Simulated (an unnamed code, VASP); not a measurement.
## Ni: VASP beside the unnamed code

```
Ni
1.0
     2.48804    0.00000    0.00000
    -1.24402    2.15470    0.00000
     0.00000    0.00000   17.09740
Ni
6
Direct
  0.16667 0.33333 0.20471
  0.50000 0.00000 0.32188
  0.83333 0.66667 0.44052
  0.16667 0.33333 0.55948
  0.50000 0.00000 0.67812
  0.83333 0.66667 0.79529
```

Alike in both runs: task single point; functional PBE; k mesh 19 × 19 × 1; occupations fermi-dirac, width 0.05 eV; collinear spin.

```csv
,VASP,unnamed code
version,VASP 6.6.1,unnamed code
potentials or method,"VASP PAW PBE potentials, release 64 (Ni), cutoff 520 eV","all-electron LAPW, scalar-relativistic"
```

VASP gave:

| Property | Result |
| --- | --- |
| net moment per atom (μB) | 0.65 |
| size of the moment on the site where the two differ most (μB) | 0.67 |

Question: Estimate the unnamed code's values.

Answer: net moment per atom (μB): 0.66; size of the moment on the site where the two differ most (μB): 0.71.

Site moments also hang on the region over which each program counts them. The unnamed code ran all-electron here, and VASP with PAW potentials. The unnamed code's warnings: vacuum density over bound.

Cost of the runs:

- unnamed code: 281 s of wall time on 3 threads of an Arm Neoverse V2, started by `dft run input.yaml --threads 3 --pin off --max-ram 9216MiB --backend cpu --events-out ev --progress --plain --runs-dir out`.

Each run was timed once on a shared host, so it is rough. A time includes anything else that the run computed. The unnamed code was a development build. These times show the scale of the cost.
